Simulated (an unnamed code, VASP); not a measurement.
SiO2 in VASP and in the unnamed code

INCAR

```
SYSTEM = SiO2
PREC     = Accurate       ! precision mode
ENCUT    = 910            ! plane-wave cutoff, eV
EDIFF    = 1E-6           ! SCF threshold, eV
ISMEAR   = 0              ! smearing method
SIGMA    = 0.05           ! smearing width, eV
LREAL    = .False.        ! projectors in reciprocal space
LASPH    = .True.         ! aspherical terms in the spheres
NELM     = 120            ! most SCF steps
ALGO     = Normal         ! electronic algorithm
ISIF     = 2              ! what is computed and relaxed
LWAVE    = .False.        ! write WAVECAR
LCHARG   = .False.        ! write CHGCAR
GGA      = CA             ! functional
NBANDS   = 25             ! bands
GGA_COMPAT= .False.
```

File KPOINTS:

```
Automatic mesh
0
Gamma
  6 6 8
  0 0 0
```

The input POSCAR:

```
SiO2
1.0
    4.2050000000      0.0000000000      0.0000000000
    0.0000000000      4.2050000000      0.0000000000
    0.0000000000      0.0000000000      2.3420000000
Si O
2 4
Direct
    0.5000000000      0.5000000000      0.5000000000
    0.0000000000      0.0000000000      0.0000000000
    0.6944252994      0.6944252994      0.0000000000
    0.1944252994      0.8055747006      0.5000000000
    0.3055747006      0.3055747006      0.0000000000
    0.8055747006      0.1944252994      0.5000000000
```

Input for the unnamed code:

```yaml
crystal:
  lattice:
    - [4.205, 0.0, 0.0]
    - [0.0, 4.205, 0.0]
    - [0.0, 0.0, 2.342]
  atoms:
    - { symbol: Si, position: [0.5, 0.5, 0.5] }
    - { symbol: Si, position: [0.0, 0.0, 0.0] }
    - { symbol: O, position: [0.6944252994, 0.6944252994, 0.0] }
    - { symbol: O, position: [0.1944252994, 0.8055747006, 0.5] }
    - { symbol: O, position: [0.3055747006, 0.3055747006, 0.0] }
    - { symbol: O, position: [0.8055747006, 0.1944252994, 0.5] }
basis:
  ecutwfc: 520.0
kpoints:
  mp_grid: { grid: [6, 6, 8] }
hamiltonian:
  xc: lda
  pseudopotentials: { kind: paw, paw: { folder: soft_1 } }
scf:
  occupations: { method: gaussian, width: 0.05 }
output:
  forces: true
  stress: true
  eigenvalues: true
```

Alike in both runs: task single point; functional LDA; k mesh 6 × 6 × 8; occupations gaussian, width 0.05 eV; no spin polarisation.

```csv
,VASP,unnamed code
version,VASP 6.6.1,unnamed code
potentials or method,"VASP PAW LDA potentials, release 64 (Si, O_h), cutoff 910 eV","scalar-relativistic, plane waves, PAW"
valence electrons in the cell,32,32
```

```csv
,VASP,unnamed code,unnamed code less VASP
gap on the k mesh at the Fermi level (eV),7.71,7.70,-0.007
least direct gap on the mesh (eV),7.71,7.70,-0.007
rms of the force components (eV/Å),0.268,0.245,-0.0237
```

LDA's correlation is that of Perdew and Zunger in VASP and of Perdew and Wang (1992) in the unnamed code. Atom by atom the forces differ by 0.024 eV/Å (rms over components).

Noted on VASP's run: the cutoff is short for stress, so the pressure is rough.

Cost of the runs:

|  | VASP | unnamed code |
| --- | --- | --- |
| wall time | not given | 3.4 s |
| run on | 1 core | 2 threads |
| processor | Intel Xeon Platinum 8488C (Sapphire Rapids) | Arm Neoverse N1 |
| launch command | `mpirun -np 1 vasp_std > vasp.out` | `dft run input.yaml --threads 2 --pin off --max-ram 4096MiB --backend cpu --events-out ev --progress --plain --runs-dir out` |

Each time is that of a single run on a host shared with other jobs, which can slow it. A time includes anything else that the run computed. The unnamed code was a development build. These times show the scale of the cost.
